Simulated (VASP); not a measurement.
# TaN (Fm-3m) in VASP: single point with PBE

Aim: the single point of TaN with PBE.

Program: VASP 6.6.1. These are calculated values, not measurements. Logs are shortened: lines on timing, memory, paths and dates and some standing lists are left out, and cuts for length are marked.

### 1 The cell of the first run

Symmetry: Fm-3m, No. 225, cubic system. Conventional cell: a = 4.417 Å, b = 4.417 Å, c = 4.417 Å, α = 90.00°, β = 90.00°, γ = 90.00°. Within 2.9 Å of Ta (site symmetry m-3m) lie 6 N at 2.21 Å. N (site symmetry m-3m) has 6 Ta at 2.21 Å within 2.9 Å.

### 2 Single point, PBE

INCAR

```
ALGO     = Normal         # electronic algorithm
EDIFF    = 1E-6           # SCF threshold, eV
ENCUT    = 600            # plane-wave cutoff, eV
GGA      = PE             # functional
GGA_COMPAT= F            
ISIF     = 2              # what is computed and relaxed
ISMEAR   = 0              # smearing method
LASPH    = T              # aspherical terms in the spheres
LCHARG   = F              # write CHGCAR
LREAL    = F              # projectors in reciprocal space
LWAVE    = F              # write WAVECAR
NBANDS   = 15             # bands
NELM     = 120            # most SCF steps
PREC     = Accurate       # precision mode
SIGMA    = 0.1            # smearing width, eV
```

KPOINTS

```
k-points
0
Gamma
  16 16 16
```

POSCAR

```
TaN
1.0
    0.0000000000      2.2086260879      2.2086260879
    2.2086260879      0.0000000000      2.2086260879
    2.2086260879      2.2086260879      0.0000000000
Ta N
1 1
Direct
    0.0000000000      0.0000000000      0.0000000000
    0.5000000000      0.5000000000      0.5000000000
```

Potentials or basis: VASP PAW PBE potentials, release 64 (Ta_pv, N).

On the command line:

```bash
> cat potpaw_PBE.64/Ta_pv/POTCAR potpaw_PBE.64/N/POTCAR > POTCAR
> mpirun -np 1 vasp_std > vasp.out
```

OUTCAR:

```text
EDIFF = 1E-6
   ENCUT = 600
   GGA = PE
   ISIF = 2
   ISMEAR = 0
   LASPH = T
   LREAL = F
   NELM = 120
   PREC = Accurate

 ion  position               nearest neighbor table
   1  0.000  0.000  0.000-   2 2.21   2 2.21   2 2.21   2 2.21   2 2.21   2 2.21
   2  0.500  0.500  0.500-   1 2.21   1 2.21   1 2.21   1 2.21   1 2.21   1 2.21

  LATTYP: Found a face centered cubic cell.
 ALAT       =     4.4172521758

  Lattice vectors:

 A1 = (   0.0000000000,   2.2086260879,   2.2086260879)
 A2 = (   2.2086260879,   0.0000000000,   2.2086260879)
 A3 = (   2.2086260879,   2.2086260879,   0.0000000000)

Analysis of symmetry for initial positions (statically):
=====================================================================
 Subroutine PRICEL returns:
 Original cell was already a primitive cell.

 Routine SETGRP: Setting up the symmetry group for a
 face centered cubic supercell.

 Subroutine GETGRP returns: Found 48 space group operations
 (whereof 48 operations were pure point group operations)
 out of a pool of 48 trial point group operations.

The static configuration has the point symmetry O_h .

Analysis of symmetry for dynamics (positions and initial velocities):
=====================================================================
 Subroutine PRICEL returns:
 Original cell was already a primitive cell.

 Routine SETGRP: Setting up the symmetry group for a
 face centered cubic supercell.

 Subroutine GETGRP returns: Found 48 space group operations
 (whereof 48 operations were pure point group operations)
 out of a pool of 48 trial point group operations.

The dynamic configuration has the point symmetry O_h .

 Subroutine INISYM returns: Found 48 space group operations
 (whereof 48 operations are pure point group operations),
 and found     1 'primitive' translations

----------------------------------------------------------------------------------------

                                     Primitive cell

  volume of cell :      21.5475

  direct lattice vectors                    reciprocal lattice vectors
     0.000000000  2.208626088  2.208626088    -0.226385083  0.226385083  0.226385083
     2.208626088  0.000000000  2.208626088     0.226385083 -0.226385083  0.226385083
     2.208626088  2.208626088  0.000000000     0.226385083  0.226385083 -0.226385083

  length of vectors
     3.123468968  3.123468968  3.123468968     0.392110466  0.392110466  0.392110466

  position of ions in fractional coordinates (direct lattice)
     0.000000000  0.000000000  0.000000000
     0.500000000  0.500000000  0.500000000

[... 89 lines left out ...]
   EMIN   =  10.00;   EMAX   =-10.00  energy-range for DOS
   EFERMI =   0.00;   METHOD = LEGACY
   ISMEAR =     0;   SIGMA  =   0.10  broadening in eV -4-tet -1-fermi 0-gaus
   EFERMI_NEDOS =   21; number of points for ismear=-14 and -15
   IALGO  =     38    algorithm
   IMIX   =      4    mixing-type and parameters
     AMIX     =   0.40;   BMIX     =  1.00
     AMIX_MAG =   1.60;   BMIX_MAG =  1.00
  volume/ion in A,a.u.               =      10.77        72.70
  Fermi-wavevector in a.u.,A,eV,Ry     =   1.482459  2.801441 29.901307  2.197684
  Thomas-Fermi vector in A             =   2.596242
   LORBIT       =      0    0 simple, 1 ext, 2 COOP (PROOUT), +10 PAW based schemes
   GGA     = PE    functional components
   LHFCALC =     F    Hartree Fock is set to
   AEXX    =    0.0000 exact exchange contribution
   IVDW    =     0    specifies the selected vdW correction
   LEPSILON=     F    determine dielectric tensor
   LRPA    =     F    only Hartree local field effects (RPA)
 non-spin polarized calculation
 Gauss-broadening in eV      SIGMA  =   0.10
  energy-cutoff  :      600.00
  volume of cell :       21.55
 maximum number of plane-waves:       736
 NGX is ok and might be reduce to    28

 number of electron      15.9999999 magnetization

 Free energy of the ion-electron system (eV)
  ---------------------------------------------------
  ext. energy  EPLUGINS =         0.00000000
  ---------------------------------------------------
  free energy    TOTEN  =       -21.82864828 eV

  energy without entropy =      -21.82286279  energy(sigma->0) =      -21.82575553

 E-fermi :   9.3889     XC(G=0): -13.3643

 val. band max:        9.3800233682   @ k =  -0.2500   0.3750   0.1250
 cond. band min:       9.3939947609   @ k =  -0.3125   0.3125   0.1250
 fundamental gap:      0.0139713926
 Fermi energy:         9.3888734788

 k-point     1 :       0.0000    0.0000    0.0000
  band No.  band energies     occupation
      1     -26.4058      2.00000
      2     -26.4058      2.00000
      3     -26.4058      2.00000
      4      -9.3586      2.00000
      5       5.6074      2.00000
      6       5.6074      2.00000
      7       5.6074      2.00000
      8       7.3272      2.00000
      9       7.3272      2.00000
     10       7.3272      2.00000
     11       9.4577      0.33060
     12       9.4577      0.33059
     13      10.8018      0.00000
     14      18.7967      0.00000
[... 401 lines left out ...]
      2     -26.4268      2.00000
      3     -26.4079      2.00000
      4      -9.1171      2.00000
      5       4.4105      2.00000
      6       4.7377      2.00000
      7       5.0742      2.00000
      8       7.4989      2.00000
      9       7.7090      2.00000
     10       8.0147      2.00000
     11       9.8572      0.00000
     12      10.7119      0.00000
     13      11.6236      0.00000
     14      19.5460      0.00000
     15      21.7313      0.00000

 [... further k-points ...]

------------------------ aborting loop because EDIFF is reached ----------------------------------------

  FORCE on cell =-STRESS in cart. coord.  units (eV):
  Direction    XX          YY          ZZ          XY          YZ          ZX
  --------------------------------------------------------------------------------------
  -------------------------------------------------------------------------------------
  Total        0.0905623      0.0905623      0.0905623      0.0000000     -0.0000000      0.0000000
  in kB        6.7338157      6.7338157      6.7338157      0.0000000     -0.0000000      0.0000000
  external PRESSURE =       6.7338157 kB  Pullay stress =       0.0000000 kB

 VOLUME and BASIS-vectors are now :
 -----------------------------------------------------------------------------
  energy-cutoff  :      600.00
  volume of cell :       21.55
      direct lattice vectors                 reciprocal lattice vectors
     0.000000000  2.208626088  2.208626088    -0.226385083  0.226385083  0.226385083
     2.208626088  0.000000000  2.208626088     0.226385083 -0.226385083  0.226385083
     2.208626088  2.208626088  0.000000000     0.226385083  0.226385083 -0.226385083

 POSITION                                       TOTAL-FORCE (eV/Angst)
 -----------------------------------------------------------------------------------
      0.00000      0.00000      0.00000         0.000000      0.000000      0.000000
      2.20863      2.20863      2.20863        -0.000000     -0.000000     -0.000000
 -----------------------------------------------------------------------------------
    total drift:                                0.000000      0.000000      0.000000

  FREE ENERGIE OF THE ION-ELECTRON SYSTEM (eV)
  ---------------------------------------------------
  free  energy   TOTEN  =       -21.8286482818 eV

  energy  without entropy=      -21.8228627857  energy(sigma->0) =      -21.82575553
```

Wall time 1.7 min (1 thread of Intel Xeon 8481C, shared host); peak memory 0.2 GiB.

Results:

* Free energy: -21.8286 eV
* Pressure: 0.7 GPa
* Band gap on the k mesh: zero (bands 8 and 9 overlap by 3.93 eV)

Caveat: spin-orbit coupling is left out, which moves the levels of the heavy elements.
